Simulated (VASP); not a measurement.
# HfMo2As4 (P-42m) in VASP: single point with PBE

Aim: the single point of HfMo2As4 with PBE.

Everything below comes from runs of VASP 6.6.1. Logs are shortened: lines on timing, memory, paths and dates and some standing lists are left out, and cuts for length are marked.

## Step 1: The cell of the first run

Symmetry: P-42m, No. 111, tetragonal system. Conventional cell: a = 5.394 Å, b = 5.394 Å, c = 5.589 Å, α = 90.00°, β = 90.00°, γ = 90.00°. Hf (site symmetry -42m) has 4 As at 2.63 Å within 3.5 Å. Mo (site symmetry 222) has 4 As at 2.44 Å within 3.2 Å. As (site symmetry m) has 2 Mo at 2.44 Å and 1 Hf at 2.63 Å and 1 As at 3.08 Å within 3.2 Å.

The cell was generated, and may not be a known phase.

## Step 2: Single point, PBE

File INCAR:

```
PREC     = Accurate       # precision mode
ENCUT    = 500            # plane-wave cutoff, eV
EDIFF    = 1E-6           # SCF threshold, eV
ISMEAR   = 0              # smearing method
SIGMA    = 0.2            # smearing width, eV
LREAL    = False          # projectors in reciprocal space
LASPH    = True           # aspherical terms in the spheres
NELM     = 120            # most SCF steps
ALGO     = Normal         # electronic algorithm
ISIF     = 2              # what is computed and relaxed
LWAVE    = False          # write WAVECAR
LCHARG   = False          # write CHGCAR
GGA      = PE             # functional
NBANDS   = 38             # bands
GGA_COMPAT= False
```

File KPOINTS:

```
Automatic mesh
0
Gamma
  3 3 3
```

File POSCAR:

```
HfMo2As4
1.0
    5.3935109536      0.0000000000      0.0000000000
    0.0000000000      5.3935109536      0.0000000000
    0.0000000000      0.0000000000      5.5891368505
Hf Mo As
1 2 4
Direct
    0.0000000000      0.0000000000      0.0000000000
    0.0000000000      0.5000000000      0.5000000000
    0.5000000000      0.0000000000      0.5000000000
    0.7016379478      0.7016379478      0.2356079324
    0.2983620522      0.2983620522      0.2356079324
    0.2983620522      0.7016379478      0.7643920676
    0.7016379478      0.2983620522      0.7643920676
```

Potentials or basis: VASP PAW PBE potentials, release 64 (Hf_pv, Mo_sv, As).

Started as:

```console
$ cat potpaw_PBE.64/Hf_pv/POTCAR potpaw_PBE.64/Mo_sv/POTCAR potpaw_PBE.64/As/POTCAR > POTCAR
$ mpirun -np 1 vasp_std > vasp.out
```

OUTCAR:

```text
PREC = Accurate
   ENCUT = 500
   EDIFF = 1E-6
   ISMEAR = 0
   LREAL = False
   LASPH = True
   NELM = 120
   ISIF = 2
   GGA = PE

 ion  position               nearest neighbor table
   1  0.000  0.000  0.000-   4 2.63   5 2.63   6 2.63   7 2.63
   2  0.000  0.500  0.500-   4 2.44   5 2.44   6 2.44   7 2.44
   3  0.500  0.000  0.500-   4 2.44   5 2.44   6 2.44   7 2.44
   4  0.702  0.702  0.236-   2 2.44   3 2.44   1 2.63
   5  0.298  0.298  0.236-   2 2.44   3 2.44   1 2.63
   6  0.298  0.702  0.764-   2 2.44   3 2.44   1 2.63
   7  0.702  0.298  0.764-   2 2.44   3 2.44   1 2.63

  LATTYP: Found a simple tetragonal cell.
 ALAT       =     5.3935109536
 C/A-ratio  =     1.0362706034

  Lattice vectors:

 A1 = (   5.3935109536,   0.0000000000,   0.0000000000)
 A2 = (   0.0000000000,   5.3935109536,   0.0000000000)
 A3 = (   0.0000000000,   0.0000000000,   5.5891368505)

Analysis of symmetry for initial positions (statically):
=====================================================================
 Subroutine PRICEL returns:
 Original cell was already a primitive cell.

 Routine SETGRP: Setting up the symmetry group for a
 simple tetragonal supercell.

 Subroutine GETGRP returns: Found  8 space group operations
 (whereof  8 operations were pure point group operations)
 out of a pool of 16 trial point group operations.

The static configuration has the point symmetry D_2d.

Analysis of symmetry for dynamics (positions and initial velocities):
=====================================================================
 Subroutine PRICEL returns:
 Original cell was already a primitive cell.

 Routine SETGRP: Setting up the symmetry group for a
 simple tetragonal supercell.

 Subroutine GETGRP returns: Found  8 space group operations
 (whereof  8 operations were pure point group operations)
 out of a pool of 16 trial point group operations.

The dynamic configuration has the point symmetry D_2d.

 Subroutine INISYM returns: Found  8 space group operations
 (whereof  8 operations are pure point group operations),
 and found     1 'primitive' translations

----------------------------------------------------------------------------------------

                                     Primitive cell

  volume of cell :     162.5878

  direct lattice vectors                    reciprocal lattice vectors
     5.393510954  0.000000000  0.000000000     0.185407985  0.000000000  0.000000000
     0.000000000  5.393510954  0.000000000     0.000000000  0.185407985  0.000000000
     0.000000000  0.000000000  5.589136851     0.000000000  0.000000000  0.178918503

  length of vectors
     5.393510954  5.393510954  5.589136851     0.185407985  0.185407985  0.178918503

  position of ions in fractional coordinates (direct lattice)
     0.000000000  0.000000000  0.000000000
     0.000000000  0.500000000  0.500000000
     0.500000000  0.000000000  0.500000000
     0.701637948  0.701637948  0.235607932
     0.298362052  0.298362052  0.235607932
     0.298362052  0.701637948  0.764392068
     0.701637948  0.298362052  0.764392068

  ion indices of the primitive-cell ions
   primitive index   ion index
                 1           1
                 2           2
                 3           3
                 4           4
                 5           5
                 6           6
                 7           7

----------------------------------------------------------------------------------------

 KPOINTS: Automatic mesh

Automatic generation of k-mesh.
 Grid dimensions read from file:
 generate k-points for:    3    3    3

 Generating k-lattice:

  Cartesian coordinates                     Fractional coordinates (reciprocal lattice)
     0.061802662  0.000000000  0.000000000     0.333333333  0.000000000  0.000000000
     0.000000000  0.061802662  0.000000000     0.000000000  0.333333333  0.000000000
     0.000000000  0.000000000  0.059639501     0.000000000  0.000000000  0.333333333

  Length of vectors
     0.061802662  0.061802662  0.059639501

  Shift w.r.t. Gamma in fractional coordinates (k-lattice)
     0.000000000  0.000000000  0.000000000

 Subroutine IBZKPT returns following result:
 ===========================================

 Found      6 irreducible k-points:

 Following reciprocal coordinates:
            Coordinates               Weight
  0.000000  0.000000  0.000000      1.000000
  0.333333  0.000000  0.000000      4.000000
  0.333333  0.333333  0.000000      4.000000
  0.000000  0.000000  0.333333      2.000000
  0.333333  0.000000  0.333333      8.000000
  0.333333  0.333333  0.333333      8.000000
   k-points           NKPTS =      6   k-points in BZ     NKDIM =      6   number of bands    NBANDS=     38
   number of dos      NEDOS =    301   number of ions     NIONS =      7
   total plane-waves  NPLWV =  67200
   dimension x,y,z NGX =    40 NGY =   40 NGZ =   42
   dimension x,y,z NGXF=    80 NGYF=   80 NGZF=   84
   ions per type =               1   2   4
   NGX,Y,Z   is equivalent  to a cutoff of  12.33, 12.33, 12.49 a.u.
   NGXF,Y,Z  is equivalent  to a cutoff of  24.66, 24.66, 24.99 a.u.
 SYSTEM =  unknown system
   PREC   = accura    normal or accurate (medium, high low for compatibility)
   ISTART =      0    job   : 0-new  1-cont  2-samecut
   ICHARG =      2    charge: 1-file 2-atom 10-const
   ISPIN  =      1    spin polarized calculation?
   LNONCOLLINEAR =      F non collinear calculations
   LSORBIT =      F    spin-orbit coupling
   LASPH  =      T    aspherical Exc in radial PAW
   ENCUT  =  500.0 eV  36.75 Ry    6.06 a.u.   9.83  9.83 10.19*2*pi/ulx,y,z
   NELM   =    120;   NELMIN=  2; NELMDL= -5     # of ELM steps
   EDIFF  = 0.1E-05   stopping-criterion for ELM
   LREAL  =      F    real-space projection
   EDIFFG = 0.1E-04   stopping-criterion for IOM
   NSW    =      0    number of steps for IOM
   IBRION =     -1    ionic relax: 0-MD 1-quasi-New 2-CG
   NFREE  =      0    steps in history (QN), initial steepest desc. (CG)
   ISIF   =      2    stress and relaxation
   ISYM   =      2    0-nonsym 1-usesym 2-fastsym
   POTIM  = 0.5000    time-step for ionic-motion
   TEBEG  =    0.0;   TEEND  =   0.0 temperature during run
   PSTRESS=    0.0 pullay stress
   NELECT =      58.0000    total number of electrons
   NUPDOWN=      -1.0000    fix difference up-down
   EMIN   =  10.00;   EMAX   =-10.00  energy-range for DOS
   EFERMI =   0.00;   METHOD = LEGACY
   ISMEAR =     0;   SIGMA  =   0.20  broadening in eV -4-tet -1-fermi 0-gaus
   EFERMI_NEDOS =   21; number of points for ismear=-14 and -15
   IALGO  =     38    algorithm
   IMIX   =      4    mixing-type and parameters
     AMIX     =   0.40;   BMIX     =  1.00
     AMIX_MAG =   1.60;   BMIX_MAG =  1.00
  volume/ion in A,a.u.               =      23.23       156.74
  Fermi-wavevector in a.u.,A,eV,Ry     =   1.161061  2.194086 18.341492  1.348062
  Thomas-Fermi vector in A             =   2.297637
   LORBIT       =      0    0 simple, 1 ext, 2 COOP (PROOUT), +10 PAW based schemes
   GGA     = PE    functional components
   LHFCALC =     F    Hartree Fock is set to
   AEXX    =    0.0000 exact exchange contribution
   IVDW    =     0    specifies the selected vdW correction
   LEPSILON=     F    determine dielectric tensor
   LRPA    =     F    only Hartree local field effects (RPA)
 non-spin polarized calculation
 Gauss-broadening in eV      SIGMA  =   0.20
  energy-cutoff  :      500.00
  volume of cell :      162.59
 maximum number of plane-waves:      4140
 NGX is ok and might be reduce to    40

 number of electron      58.0000005 magnetization

 Free energy of the ion-electron system (eV)
  ---------------------------------------------------
  ext. energy  EPLUGINS =         0.00000000
  ---------------------------------------------------
  free energy    TOTEN  =       -48.36803329 eV

  energy without entropy =      -48.23931453  energy(sigma->0) =      -48.30367391

 E-fermi :   5.0586     XC(G=0): -10.1485

 val. band max:        4.9837248558   @ k =   0.3333   0.3333   0.3333
 cond. band min:       5.1506087815   @ k =   0.3333   0.0000   0.0000
 fundamental gap:      0.1668839257
 Fermi energy:         5.0586463510

 k-point     1 :       0.0000    0.0000    0.0000
  band No.  band energies     occupation
      1     -55.8769      2.00000
      2     -55.8733      2.00000
      3     -30.0418      2.00000
      4     -30.0418      2.00000
      5     -30.0306      2.00000
      6     -30.0180      2.00000
[... 30 lines left out ...]
     37       7.2745      0.00000
     38       7.3034      0.00000

 k-point     2 :       0.3333    0.0000    0.0000
  band No.  band energies     occupation
      1     -55.8760      2.00000
      2     -55.8742      2.00000
      3     -30.0393      2.00000
      4     -30.0379      2.00000
      5     -30.0269      2.00000
      6     -30.0201      2.00000
[... 30 lines left out ...]
     37       7.4839      0.00000
     38       8.0809      0.00000

 k-point     3 :       0.3333    0.3333    0.0000
  band No.  band energies     occupation
      1     -55.8756      2.00000
      2     -55.8747      2.00000
      3     -30.0559      2.00000
      4     -30.0257      2.00000
      5     -30.0239      2.00000
      6     -30.0164      2.00000
[... 30 lines left out ...]
     37       7.2529      0.00000
     38       8.1696      0.00000

 k-point     4 :       0.0000    0.0000    0.3333
  band No.  band energies     occupation
      1     -55.8769      2.00000
      2     -55.8733      2.00000
      3     -30.0417      2.00000
      4     -30.0417      2.00000
      5     -30.0306      2.00000
      6     -30.0182      2.00000
[... 30 lines left out ...]
     37       8.0718      0.00000
     38       8.2228      0.00000

 k-point     5 :       0.3333    0.0000    0.3333
  band No.  band energies     occupation
      1     -55.8760      2.00000
      2     -55.8742      2.00000
      3     -30.0393      2.00000
      4     -30.0378      2.00000
      5     -30.0271      2.00000
      6     -30.0203      2.00000
[... 30 lines left out ...]
     37       7.7244      0.00000
     38       8.1022      0.00000

 k-point     6 :       0.3333    0.3333    0.3333
  band No.  band energies     occupation
      1     -55.8756      2.00000
      2     -55.8747      2.00000
      3     -30.0558      2.00000
      4     -30.0259      2.00000
      5     -30.0241      2.00000
      6     -30.0164      2.00000
[... 30 lines left out ...]
     37       7.9958      0.00000
     38       8.0149      0.00000

------------------------ aborting loop because EDIFF is reached ----------------------------------------

  FORCE on cell =-STRESS in cart. coord.  units (eV):
  Direction    XX          YY          ZZ          XY          YZ          ZX
  --------------------------------------------------------------------------------------
  -------------------------------------------------------------------------------------
  Total       -0.2780860     -0.2780860     -0.1989544      0.0000000      0.0000000      0.0000000
  in kB       -2.7403234     -2.7403234     -1.9605426      0.0000000      0.0000000      0.0000000
  external PRESSURE =      -2.4803964 kB  Pullay stress =       0.0000000 kB

 VOLUME and BASIS-vectors are now :
 -----------------------------------------------------------------------------
  energy-cutoff  :      500.00
  volume of cell :      162.59
      direct lattice vectors                 reciprocal lattice vectors
     5.393510954  0.000000000  0.000000000     0.185407985  0.000000000  0.000000000
     0.000000000  5.393510954  0.000000000     0.000000000  0.185407985  0.000000000
     0.000000000  0.000000000  5.589136851     0.000000000  0.000000000  0.178918503

 POSITION                                       TOTAL-FORCE (eV/Angst)
 -----------------------------------------------------------------------------------
      0.00000      0.00000      0.00000        -0.000000     -0.000000     -0.000000
      0.00000      2.69676      2.79457        -0.000000     -0.000000     -0.000000
      2.69676      0.00000      2.79457        -0.000000     -0.000000     -0.000000
      3.78429      3.78429      1.31684         0.055694      0.055694      0.024411
      1.60922      1.60922      1.31684        -0.055694     -0.055694      0.024411
      1.60922      3.78429      4.27229        -0.055694      0.055694     -0.024411
      3.78429      1.60922      4.27229         0.055694     -0.055694     -0.024411
 -----------------------------------------------------------------------------------
    total drift:                                0.000000      0.000000     -0.000000

  FREE ENERGIE OF THE ION-ELECTRON SYSTEM (eV)
  ---------------------------------------------------
  free  energy   TOTEN  =       -48.3680332882 eV

  energy  without entropy=      -48.2393145250  energy(sigma->0) =      -48.30367391
```

Run time: 37 s. Hardware: 1 thread of Intel Xeon (Emerald Rapids), shared host; peak memory 0.25 GiB.

Results:

| Item | Value |
| --- | --- |
| Free energy | -48.3680 eV |
| Pressure | -0.2 GPa |
| Largest force | 0.082 eV/Å |
| Band gap on the k mesh | zero (bands 29 and 30 overlap by 0.44 eV) |

Forces in eV/Å, atoms in the order of the input:
```
Hf   0.000  0.000  0.000
Mo   0.000  0.000  0.000
Mo   0.000  0.000  0.000
As   0.056  0.056  0.024
As  -0.056 -0.056  0.024
As  -0.056  0.056 -0.024
As   0.056 -0.056 -0.024
```

Stress tensor (GPa, compression positive):
```
-0.27  0.00  0.00
 0.00 -0.27  0.00
 0.00  0.00 -0.20
```

Levels at points of the mesh, in eV from the Fermi level:
```csv
k point,band 27,band 28,band 29,band 30,band 31,band 32
"(0.00, 0.00, 0.00)",-1.05,-0.55,-0.17,0.41,0.52,0.52
```

Caveat: the k points lie up to 0.39 Å⁻¹ apart; spin-orbit coupling is left out, which moves the levels of the heavy elements.

The gap in the log of VASP goes by the Fermi energy; the results here count the filled bands.